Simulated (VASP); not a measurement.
Wanted: the native input for a VASP 6.6.1 run.

- Task: relaxation of cell and atoms
- Functional: PBEsol
- Potentials or basis: VASP PAW PBE potentials, release 64 (Zn)
- Cutoff: 600 eV
- k mesh: 14 × 14 × 7
- Occupations: methfessel-paxton, width 0.1 eV
- Spin: no spin polarisation
- Target pressure: 4 GPa
- Dipole correction: no
- Further INCAR settings: ALGO = Normal; EDIFF = 1e-06; IBRION = 2; EDIFFG = -0.01; NSW = 80; ISIF = 3

The structure of Zn lies in POSCAR:

```
Zn
1.0
    2.6700000000      0.0000000000      0.0000000000
   -1.3350000000      2.3122880000      0.0000000000
    0.0000000000      0.0000000000      4.9660000000
Zn
2
Direct
    0.3333333333      0.6666666667      0.2500000000
    0.6666666667      0.3333333333      0.7500000000
```

These files were run (other wordings do the same):

INCAR

```
SYSTEM = Zn
ALGO     = Normal         ! electronic algorithm
EDIFF    = 1E-6           ! SCF threshold, eV
EDIFFG   = -0.01          ! ionic threshold
ENCUT    = 600            ! plane-wave cutoff, eV
GGA      = PS             ! functional
IBRION   = 2              ! ionic algorithm
ISIF     = 3              ! what is computed and relaxed
ISMEAR   = 1              ! smearing method
LASPH    = .TRUE.         ! aspherical terms in the spheres
LCHARG   = .FALSE.        ! write CHGCAR
LREAL    = .FALSE.        ! projectors in reciprocal space
LWAVE    = .FALSE.        ! write WAVECAR
NELM     = 80             ! most SCF steps
NSW      = 80             ! ionic steps
PREC     = Accurate       ! precision mode
PSTRESS  = 40.0         
SIGMA    = 0.1            ! smearing width, eV
```

KPOINTS

```
k-points
0
G
  14 14 7
  0 0 0
```

Potentials or basis: VASP PAW PBE potentials, release 64 (Zn).

Command:

```console
$ cat potpaw_PBE.64/Zn/POTCAR > POTCAR
$ mpirun -np 1 vasp_std > vasp.out
```

It gave:

```
Relaxed volume                                             : 13.54 Å³/atom
Relaxed cell                                               : a = 2.612 Å, b = 2.612 Å, c = 4.584 Å, α = 90.00°, β = 90.00°, γ = 120.00°
Space group after relaxing (to 0.1 Å)                      : P6_3/mmc (No. 194)
Energy change on relaxing (the run minimises the enthalpy) : -18.7 meV/atom
Ionic steps                                                : 11
Pressure after relaxing                                    : 4.0 GPa
Band gap on the k mesh                                     : zero (bands 12 and 13 overlap by 3.62 eV)
```

Caveat: the cell is relaxed towards a set pressure, so the run minimises the enthalpy, not the energy; the PAW data sets were made with another functional, which shifts forces and pressure a little.

Run time: 5.8 min on 1 thread of Intel(R) Xeon(R) Platinum 8259CL CPU @ 2.50GHz (Skylake/Cascade Lake), with other jobs on the host, peak memory 0.2 GiB.
